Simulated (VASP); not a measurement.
Wanted: the native input for a VASP 6.6.1 run.

| Property | Result |
| --- | --- |
| Task | single point |
| Functional | r2SCAN |
| Potentials or basis | VASP PAW PBE potentials, release 64 (Pd) |
| Cutoff | 550 eV |
| k mesh | 13 × 13 × 13 |
| Occupations | fermi-dirac, width 0.1 eV |
| Spin | collinear spin |
| Starting moments | [0.8] μB |
| Fixed moment | 0.8 μB |
| Dipole correction | no |
| Further INCAR settings | ALGO = Normal; EDIFF = 1e-06; NBANDS = 15 |

Crystal: Pd.

```
Pd
1.0
    -1.57228    1.57228    1.57228
     1.57228   -1.57228    1.57228
     1.57228    1.57228   -1.57228
Pd
1
Cartesian
  0.0000 0.0000 0.0000
```

This isn't the form of Pd at room conditions, which is fcc.

These files were run (other wordings do the same):

POSCAR

```
Pd
1.0
   -1.5722810000      1.5722810000      1.5722810000
    1.5722810000     -1.5722810000      1.5722810000
    1.5722810000      1.5722810000     -1.5722810000
Pd
1
Direct
    0.0000000000      0.0000000000      0.0000000000
```

INCAR.step1

```
  PREC = Accurate
  ENCUT = 550
  ISMEAR = -1
  SIGMA = 0.1
  LREAL = F
  LASPH = T
  NELM = 200
  ISPIN = 2
  MAGMOM = 0.8
  NUPDOWN = 0.8
  LMAXMIX = 4
  NBANDS = 15
  GGA = PE
  ALGO = Normal
  EDIFF = 1E-5
  LWAVE = T
  LCHARG = F
  GGA_COMPAT = F
```

INCAR.step2

```
  PREC = Accurate
  ENCUT = 550
  EDIFF = 1E-6
  ISMEAR = -1
  SIGMA = 0.1
  LREAL = F
  LASPH = T
  NELM = 200
  ALGO = Normal
  ISIF = 2
  LWAVE = F
  LCHARG = F
  ISPIN = 2
  MAGMOM = 0.8
  LORBIT = 11
  NUPDOWN = 0.8
  LMAXMIX = 4
  METAGGA = R2SCAN
  LMIXTAU = T
  NBANDS = 15
  ISTART = 1
  GGA_COMPAT = F
```

KPOINTS

```
regular mesh
0
Gamma
  13 13 13
```

Potentials or basis: VASP PAW PBE potentials, release 64 (Pd).

The run is started by

```console
$ cat potpaw_PBE.64/Pd/POTCAR > POTCAR
$ cp INCAR.step1 INCAR
$ mpirun -np 1 vasp_std > vasp.out
$ cp INCAR.step2 INCAR
$ mpirun -np 1 vasp_std > vasp.out
```

It gave:

```yaml
Pressure: -1.6 GPa
Net_moment: 0.80 μB per cell
Site_moments: Pd +0.78 μB
Valence_electrons_inside_the_program's_atomic_spheres: Pd 9.37
```

Caveat: the PAW data sets were made with another functional, which shifts forces and pressure a little; the total moment is fixed, so each spin has its own Fermi level and the state may be an excited one.

Run time: 120 s on 1 thread of Intel Xeon 8481C (shared host), peak memory 0.18 GiB.
